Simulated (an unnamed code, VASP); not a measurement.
## One calculation of Si4F, two programs

```
Si F
1.0
     4.01421    0.00000    0.00000
    -2.00711    3.47641    0.00000
     0.00000    0.00000    6.18350
Si F
4 1
Direct
  0.50000 0.00000 0.04141
  0.00000 0.50000 0.04141
  0.50000 0.50000 0.04141
  0.00000 0.00000 0.95247
  0.00000 0.00000 0.54529
```

Alike in both runs: task relaxation of cell and atoms; functional PBE; k mesh 6 × 6 × 4; occupations gaussian, width 0.1 eV; no spin polarisation.

```csv
,VASP,unnamed code
version,VASP 6.6.1,unnamed code
potentials or method,"VASP PAW PBE potentials, release 64 (Si, F), cutoff 600 eV","scalar-relativistic, plane waves, PAW"
valence electrons in the cell,23,23
```

The unnamed code gave:

- gap on the k mesh at the Fermi level, each at its own relaxed structure (eV): none
- relaxed volume (Å³/atom): 23.88
- relaxed cell length with the largest relative difference (Å): 5.764

Question: Estimate VASP's values.

Answer: gap on the k mesh at the Fermi level, each at its own relaxed structure (eV): none; relaxed volume (Å³/atom): 22.77; relaxed cell length with the largest relative difference (Å): 5.540.

A gap of «none» marks a metal or a gap that the smearing closes.

Noted on VASP's run: the volume moved by over 15 %.

Run times:

- unnamed code: 24 s of wall time on 1 thread of an Intel Xeon 6975P-C (Granite Rapids), started by `dft run input.yaml --threads 1 --pin off --max-ram 2560MiB --backend cpu --events-out ev --progress --plain --runs-dir out`.

Each run was timed once on a host shared with other jobs, which can slow it. The unnamed code's time covers its whole relaxation, of 13 steps. The unnamed code was a development build. These times show the scale of the cost.
